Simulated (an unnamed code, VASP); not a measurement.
## One calculation of Ge3Pd, two programs

Contents of INCAR:

```
ALGO     = Normal         # electronic algorithm
EDIFF    = 1E-6           # SCF threshold, eV
ENCUT    = 520            # plane-wave cutoff, eV
GGA      = PS             # functional
ISIF     = 2              # what is computed and relaxed
ISMEAR   = -1             # smearing method
LASPH    = T              # aspherical terms in the spheres
LCHARG   = F              # write CHGCAR
LREAL    = F              # projectors in reciprocal space
LWAVE    = F              # write WAVECAR
NBANDS   = 34             # bands
NELM     = 100            # most SCF steps
PREC     = Accurate       # precision mode
SIGMA    = 0.05           # smearing width, eV
```

File KPOINTS:

```
k-points
0
Gamma
  7 7 7
```

The input POSCAR:

```
Ge3Pd
1.0
    4.1420230000      0.0000000000      0.0000000000
    0.0000000000      4.1420230000      0.0000000000
    0.0000000000      0.0000000000      4.1420230000
Pd Ge
1 3
Direct
    0.0062200000     -0.0041410000     -0.0168690000
    0.5003990000      0.4962790000      0.0000570000
    0.4994620000      0.0056850000      0.4990230000
    0.0096160000      0.4934890000      0.5061080000
```

Contents of input.yaml:

```yaml
crystal:
  lattice:
    - [4.142023, 0.0, 0.0]
    - [0.0, 4.142023, 0.0]
    - [0.0, 0.0, 4.142023]
  atoms:
    - { symbol: Pd, position: [0.00622, -0.004141, -0.016869] }
    - { symbol: Ge, position: [0.500399, 0.496279, 5.7e-05] }
    - { symbol: Ge, position: [0.499462, 0.005685, 0.499023] }
    - { symbol: Ge, position: [0.009616, 0.493489, 0.506108] }
kpoints:
  mp_grid: { grid: [7, 7, 7] }
scf:
  occupations: { method: fermi_dirac, width: 0.05 }
hamiltonian:
  xc: pbesol
  pseudopotentials: { kind: all_electron, lapw: { basis_error: 0.001 } }
output:
  forces: true
  stress: true
  eigenvalues: true
  populations: true
```

Change from the starting cell: atoms moved at random, drawn with an rms of 0.05 Å.

Alike in both runs: task single point; functional PBEsol; k mesh 7 × 7 × 7; occupations fermi-dirac, width 0.05 eV; no spin polarisation.

```csv
,VASP,unnamed code
version,VASP 6.6.1,unnamed code
potentials or method,"VASP PAW PBE potentials, release 64 (Pd, Ge_d), cutoff 520 eV","all-electron LAPW, scalar-relativistic"
```

The unnamed code gave:

* gap on the k mesh at the Fermi level (eV): none
* pressure (GPa): -4.5
* rms of the force components (eV/Å): 0.066

Which values does VASP return?

gap on the k mesh at the Fermi level (eV): none; pressure (GPa): -4.6; rms of the force components (eV/Å): 0.066.

VASP's potentials were made for PBE, not for PBEsol. Atom by atom the forces differ by 0.001 eV/Å (rms over components). A gap of «none» marks a metal or a gap that the smearing closes. The unnamed code ran all-electron here, and VASP with PAW potentials.

Run times:

|  | VASP | unnamed code |
| --- | --- | --- |
| wall time | not given | 139 s |
| run on | 1 core | 2 threads |
| processor | AMD EPYC 7R43 (Zen 3) | Arm Neoverse V2 |
| launch command | `mpirun -np 1 vasp_std > vasp.out` | `dft run input.yaml --threads 2 --pin off --max-ram 8192MiB --backend cpu --events-out ev --progress --plain --runs-dir out` |

Each time is that of a single run on a shared host, so it is rough. A time includes anything else that the run computed. The unnamed code was a development build. These times show the scale of the cost.
